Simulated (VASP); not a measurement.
# NiO (Fm-3m) in VASP: notebook

NiO is run at these levels: PBE+U; tasks: single point.

All numbers are computed with VASP 6.6.1; they aren't measurements. Logs are shortened: lines on timing, memory, paths and dates and some standing lists are left out, and cuts for length are marked.

## Step 1: The cell of the first run

The structure is cubic, space group Fm-3m (No. 225). The conventional cell has a = 4.177 Å, b = 4.177 Å, c = 4.177 Å, α = 90.00°, β = 90.00°, γ = 90.00°. Within 2.8 Å of O (site symmetry m-3m) lie 6 Ni at 2.09 Å. Within 2.8 Å of Ni (site symmetry m-3m) lie 6 O at 2.09 Å.

## Step 2: Single point, PBE+U, collinear spin, antiferromagnetic start

File INCAR:

```
SYSTEM = NiO
PREC = Accurate
ENCUT = 700
EDIFF = 1E-6
ISMEAR = -1
SIGMA = 0.03
LREAL = .False.
LASPH = .True.
NELM = 200
ALGO = Normal
ISIF = 2
LWAVE = .False.
LCHARG = .False.
ISPIN = 2
MAGMOM = 0 0 2 -2
LORBIT = 11
LMAXMIX = 4
LDAU = .True.
LDAUTYPE = 2
LDAUL = -1 2
LDAUU = 0 6.6
LDAUJ = 0 0
LDAUPRINT = 1
GGA = PE
NBANDS = 36
GGA_COMPAT = .False.
```

File KPOINTS:

```
Automatic mesh
0
Gamma
  8 8 8
  0 0 0
```

File POSCAR:

```
NiO
1.0
    4.1771000000      2.0885500000      2.0885500000
    2.0885500000      4.1771000000      2.0885500000
    2.0885500000      2.0885500000      4.1771000000
O Ni
2 2
Direct
    0.2500000000      0.2500000000      0.2500000000
    0.7500000000      0.7500000000      0.7500000000
    0.0000000000      0.0000000000      0.0000000000
    0.5000000000      0.5000000000      0.5000000000
```

Potentials or basis: VASP PAW PBE potentials, release 64 (O, Ni_sv_GW).

Started as:

```bash
$ cat potpaw_PBE.64/O/POTCAR potpaw_PBE.64/Ni_sv_GW/POTCAR > POTCAR
$ mpirun -np 1 vasp_std > vasp.out
```

OUTCAR:

```text
SYSTEM = NiO
   PREC = Accurate
   ENCUT = 700
   EDIFF = 1E-6
   ISMEAR = -1
   LREAL = .False.
   LASPH = .True.
   NELM = 200
   ISIF = 2
   ISPIN = 2
   LORBIT = 11
   GGA = PE

 ion  position               nearest neighbor table
   1  0.250  0.250  0.250-   3 2.09   3 2.09   3 2.09   4 2.09   4 2.09   4 2.09
   2  0.750  0.750  0.750-   4 2.09   4 2.09   4 2.09   3 2.09   3 2.09   3 2.09
   3  0.000  0.000  0.000-   2 2.09   2 2.09   2 2.09   1 2.09   1 2.09   1 2.09
   4  0.500  0.500  0.500-   1 2.09   1 2.09   1 2.09   2 2.09   2 2.09   2 2.09

  LATTYP: Found a trigonal (rhomboedric) cell.
 ALAT       =     5.1158818023
 COS(alpha) =     0.8333333333

  Lattice vectors:

 A1 = (   4.1771000000,   2.0885500000,   2.0885500000)
 A2 = (   2.0885500000,   4.1771000000,   2.0885500000)
 A3 = (   2.0885500000,   2.0885500000,   4.1771000000)

Analysis of symmetry for initial positions (statically):
=====================================================================
 Subroutine PRICEL returns following result:

  LATTYP: Found a face centered cubic cell.
 ALAT       =     4.1771000000
[... 12 lines left out ...]
 Subroutine GETGRP returns: Found 12 space group operations
 (whereof 12 operations were pure point group operations)
 out of a pool of 12 trial point group operations.

The static configuration has the point symmetry D_3d.

Analysis of symmetry for dynamics (positions and initial velocities):
=====================================================================
 Subroutine PRICEL returns following result:

  LATTYP: Found a face centered cubic cell.
 ALAT       =     4.1771000000
[... 12 lines left out ...]
 Subroutine GETGRP returns: Found 12 space group operations
 (whereof 12 operations were pure point group operations)
 out of a pool of 12 trial point group operations.

The dynamic configuration has the point symmetry D_3d.

Analysis of structural, dynamic, and magnetic symmetry:
=====================================================================
[... 223 lines left out ...]
  o =  0.9314  v = -0.5774 -0.5774  0.0000 -0.5774 -0.0000  0.0000  0.0000  0.0000  0.0000  0.0000      0.0000  0.0000  0.0000  0.0000  0.0000  0.0000  0.0000  0.0000  0.0000  0.0000
  o =  0.9391  v =  0.0000  0.0000  0.0000  0.0000  0.0000 -0.0270  0.7202 -0.0001 -0.6932  0.0017      0.0000  0.0000  0.0000  0.0000  0.0000  0.0000  0.0000  0.0000  0.0000  0.0000
  o =  0.9391  v =  0.0000  0.0000  0.0000  0.0000  0.0000 -0.8161  0.3847 -0.0017  0.4314 -0.0001      0.0000  0.0000  0.0000  0.0000  0.0000  0.0000  0.0000  0.0000  0.0000  0.0000
  o =  0.9391  v =  0.0000  0.0000  0.0000  0.0000  0.0000 -0.5774 -0.5774  0.0000 -0.5774  0.0000      0.0000  0.0000  0.0000  0.0000  0.0000  0.0000  0.0000  0.0000  0.0000  0.0000
  o =  0.9667  v =  0.0000  0.0000  0.0000  0.0000  0.0000  0.0014 -0.0007 -1.0000 -0.0007 -0.0000      0.0000  0.0000  0.0000  0.0000  0.0000  0.0000  0.0000  0.0000  0.0000  0.0000
  o =  0.9667  v =  0.0000  0.0000  0.0000  0.0000  0.0000  0.0000 -0.0012 -0.0000  0.0012  1.0000      0.0000  0.0000  0.0000  0.0000  0.0000  0.0000  0.0000  0.0000  0.0000  0.0000

 number of electron      48.0000012 magnetization      -0.0000000

 Free energy of the ion-electron system (eV)
  ---------------------------------------------------
  ext. energy  EPLUGINS =         0.00000000
  ---------------------------------------------------
  free energy    TOTEN  =       -20.36497544 eV

  energy without entropy =      -20.36497544  energy(sigma->0) =      -20.36497544

 E-fermi :   6.4764     XC(G=0): -13.0034

 val. band max:        5.5963537676   @ k =   0.5000   0.5000   0.5000
 cond. band min:       8.7915404788   @ k =   0.0000   0.0000   0.0000
 fundamental gap:      3.1951867112
 Fermi energy:         6.4763906792

 spin component 1

 k-point     1 :       0.0000    0.0000    0.0000
  band No.  band energies     occupation
      1     -97.6562      1.00000
      2     -95.4081      1.00000
      3     -58.0523      1.00000
      4     -58.0390      1.00000
      5     -58.0390      1.00000
      6     -55.8599      1.00000
[... 1865 lines left out ...]
     35      24.0845      0.00000
     36      28.9662      0.00000

 [... further k-points ...]

------------------------ aborting loop because EDIFF is reached ----------------------------------------

  FORCE on cell =-STRESS in cart. coord.  units (eV):
  Direction    XX          YY          ZZ          XY          YZ          ZX
  --------------------------------------------------------------------------------------
  -------------------------------------------------------------------------------------
  Total        1.9632088      1.9632088      1.9632088     -0.0257732     -0.0257732     -0.0257732
  in kB       86.3142421     86.3142421     86.3142421     -1.1331424     -1.1331424     -1.1331424
  external PRESSURE =      86.3142421 kB  Pullay stress =       0.0000000 kB

 VOLUME and BASIS-vectors are now :
 -----------------------------------------------------------------------------
  energy-cutoff  :      700.00
  volume of cell :       36.44
      direct lattice vectors                 reciprocal lattice vectors
     4.177100000  2.088550000  2.088550000     0.359100812 -0.119700271 -0.119700271
     2.088550000  4.177100000  2.088550000    -0.119700271  0.359100812 -0.119700271
     2.088550000  2.088550000  4.177100000    -0.119700271 -0.119700271  0.359100812

 POSITION                                       TOTAL-FORCE (eV/Angst)
 -----------------------------------------------------------------------------------
      2.08855      2.08855      2.08855         0.000000      0.000000      0.000000
      6.26565      6.26565      6.26565         0.000000      0.000000      0.000000
      0.00000      0.00000      0.00000        -0.000000     -0.000000     -0.000000
      4.17710      4.17710      4.17710        -0.000000     -0.000000      0.000000
 -----------------------------------------------------------------------------------
    total drift:                                0.000000     -0.000000     -0.000000

  FREE ENERGIE OF THE ION-ELECTRON SYSTEM (eV)
  ---------------------------------------------------
  free  energy   TOTEN  =       -20.3649754386 eV

  energy  without entropy=      -20.3649754386  energy(sigma->0) =      -20.36497544

 total charge

# of ion       s       p       d       f       tot
--------------------------------------------------
    1        1.546   3.495   0.000   0.000   5.041
    2        1.546   3.495   0.000   0.000   5.041
    3        2.160   6.227   7.729   0.010  16.126
    4        2.160   6.227   7.729   0.010  16.126
--------------------------------------------------
tot          7.411  19.445  15.458   0.020  42.334

 magnetization (x)

# of ion       s       p       d       f       tot
--------------------------------------------------
    1        0.000   0.000   0.000   0.000   0.000
    2        0.000   0.000   0.000   0.000   0.000
    3        0.001  -0.001   1.744   0.001   1.744
    4       -0.001   0.001  -1.744  -0.001  -1.744
--------------------------------------------------
tot          0.000   0.000   0.000   0.000   0.000
```

OSZICAR:

```text
N       E                     dE             d eps       ncg     rms          rms(c)
DAV:   1     0.819016047561E+03    0.81902E+03   -0.29662E+04 15292   0.560E+03
DAV:   2     0.610687368640E+02   -0.75795E+03   -0.70986E+03 16472   0.129E+03
DAV:   3    -0.197039894594E+02   -0.80773E+02   -0.77960E+02 18700   0.530E+02
DAV:   4    -0.226974054728E+02   -0.29934E+01   -0.29802E+01 18200   0.849E+01
DAV:   5    -0.227551279045E+02   -0.57722E-01   -0.57690E-01 15816   0.848E+00    0.209E+01
DAV:   6    -0.200499419595E+02    0.27052E+01   -0.44002E+01 15968   0.406E+02    0.117E+01
DAV:   7    -0.197612778495E+02    0.28866E+00   -0.95834E+00 16440   0.225E+02    0.464E+00
DAV:   8    -0.202287596441E+02   -0.46748E+00   -0.90119E-01 17744   0.256E+01    0.258E+00
DAV:   9    -0.203325526409E+02   -0.10379E+00   -0.11444E-01 17680   0.431E+01    0.106E+00
DAV:  10    -0.203648577640E+02   -0.32305E-01   -0.46099E-02 17512   0.662E+00    0.270E-01
DAV:  11    -0.203646917710E+02    0.16599E-03   -0.15965E-03 18464   0.143E+00    0.132E-01
DAV:  12    -0.203647882382E+02   -0.96467E-04   -0.43658E-04 16816   0.169E+00    0.771E-02
DAV:  13    -0.203649582154E+02   -0.16998E-03   -0.98460E-05 18480   0.949E-01    0.252E-02
DAV:  14    -0.203649671476E+02   -0.89322E-05   -0.20164E-05 17912   0.303E-01    0.100E-02
DAV:  15    -0.203649712317E+02   -0.40841E-05   -0.79231E-07  6376   0.153E-01    0.680E-03
DAV:  16    -0.203649751986E+02   -0.39669E-05   -0.31441E-06 11140   0.216E-01    0.290E-03
DAV:  17    -0.203649754386E+02   -0.23992E-06   -0.19012E-06  7472   0.678E-02
   1 F= -.20364975E+02 E0= -.20364975E+02  d E =-.231182E-14  mag=    -0.0000
```

It took 14 min on 1 thread of Intel Xeon Platinum 8259CL at 2.50GHz (Skylake/Cascade Lake), shared host; peak memory 0.55 GiB.

Results:

```
Free energy                                           : -20.3650 eV
Pressure                                              : 8.6 GPa
Band gap on the k mesh                                : 3.20 eV
Net moment                                            : 0.00 μB per cell
Site moments                                          : O +0.00; Ni +1.74, -1.74 μB
Valence electrons inside the program's atomic spheres : O 5.04; Ni 16.13
```

Stress tensor (GPa, compression positive):
```
 8.63 -0.11 -0.11
-0.11  8.63 -0.11
-0.11 -0.11  8.63
```

Eigenvalues of the final occupation matrices:
| site | spin | trace | eigenvalues |
| --- | --- | --- | --- |
| site 3 d | 1 | 4.75 | 0.94 0.94 0.94 0.97 0.97 |
| site 3 d | 2 | 3.00 | 0.10 0.10 0.93 0.93 0.93 |
| site 4 d | 1 | 3.00 | 0.10 0.10 0.93 0.93 0.93 |
| site 4 d | 2 | 4.75 | 0.94 0.94 0.94 0.97 0.97 |

Caveat: the cell stands under pressure. The state reached can hang on the start; a lower one may exist.

## Step 3: Single point, PBE+U, collinear spin, antiferromagnetic start

File INCAR:

```
PREC = Accurate
ENCUT = 700
EDIFF = 1E-6
ISMEAR = -1
SIGMA = 0.03
LREAL = False
LASPH = True
NELM = 200
ALGO = Normal
ISIF = 2
LWAVE = False
LCHARG = False
ISPIN = 2
MAGMOM = 0 0 0.8 -0.8
LORBIT = 11
LMAXMIX = 4
LDAU = True
LDAUTYPE = 2
LDAUL = -1 2
LDAUU = 0 6.6
LDAUJ = 0 0
LDAUPRINT = 1
GGA = PE
NBANDS = 36
GGA_COMPAT = False
```

File KPOINTS:

```
regular mesh
0
Gamma
  8 8 8
```

POSCAR is that of step 2.

Potentials or basis: VASP PAW PBE potentials, release 64 (O, Ni_sv_GW).

Started as:

```bash
$ cat potpaw_PBE.64/O/POTCAR potpaw_PBE.64/Ni_sv_GW/POTCAR > POTCAR
$ mpirun -np 1 vasp_std > vasp.out
```

Run time: 18 min. Hardware: 1 thread of Intel Xeon Platinum 8375C at 2.90GHz (Ice Lake), shared host; peak memory 0.55 GiB.

It converged, with:

```yaml
Free_energy: -20.3650 eV
Pressure: 8.7 GPa
Band_gap_on_the_k_mesh: 3.20 eV
Net_moment: 0.00 μB per cell
Site_moments: O +0.00; Ni +1.74, -1.74 μB
Valence_electrons_inside_the_program's_atomic_spheres: O 5.04; Ni 16.13
```

Stress tensor (GPa, compression positive):
```
 8.71 -0.12 -0.12
-0.12  8.71 -0.12
-0.12 -0.12  8.71
```

Levels at points of the mesh, in eV from the valence-band top:
Spin up:
| k point | band 21 | band 22 | band 23 | band 24 | band 25 | band 26 | band 27 | band 28 |
| --- | --- | --- | --- | --- | --- | --- | --- | --- |
| (0.00, 0.00, 0.00) | -0.96 | -0.95 | -0.71 | -0.71 | 3.20 | 4.94 | 4.94 | 7.10 |
| (0.50, 0.00, 0.00) | -1.62 | -1.60 | -1.18 | -0.59 | 4.89 | 4.90 | 9.01 | 9.29 |
| (0.50, 0.50, 0.00) | -2.32 | -1.66 | -0.60 | -0.45 | 5.14 | 5.30 | 7.10 | 7.70 |
| (0.50, 0.50, 0.50) | -1.42 | -1.42 | 0.00 | 0.00 | 4.75 | 4.75 | 5.92 | 6.05 |
Spin down:
| k point | band 21 | band 22 | band 23 | band 24 | band 25 | band 26 | band 27 | band 28 |
| --- | --- | --- | --- | --- | --- | --- | --- | --- |
| (0.00, 0.00, 0.00) | -0.96 | -0.95 | -0.71 | -0.71 | 3.20 | 4.94 | 4.94 | 7.10 |
| (0.50, 0.00, 0.00) | -1.62 | -1.60 | -1.18 | -0.59 | 4.89 | 4.90 | 9.01 | 9.29 |
| (0.50, 0.50, 0.00) | -2.32 | -1.66 | -0.60 | -0.45 | 5.14 | 5.30 | 7.10 | 7.70 |
| (0.50, 0.50, 0.50) | -1.42 | -1.42 | 0.00 | 0.00 | 4.75 | 4.75 | 5.92 | 6.05 |

Eigenvalues of the final occupation matrices:
```csv
site,spin,trace,eigenvalues
site 3 d,1,4.75,0.94 0.94 0.94 0.97 0.97
site 3 d,2,3.00,0.10 0.10 0.93 0.93 0.93
site 4 d,1,3.00,0.10 0.10 0.93 0.93 0.93
site 4 d,2,4.75,0.94 0.94 0.94 0.97 0.97
```

Caveat: the cell stands under pressure. The state reached can hang on the start; a lower one may exist.
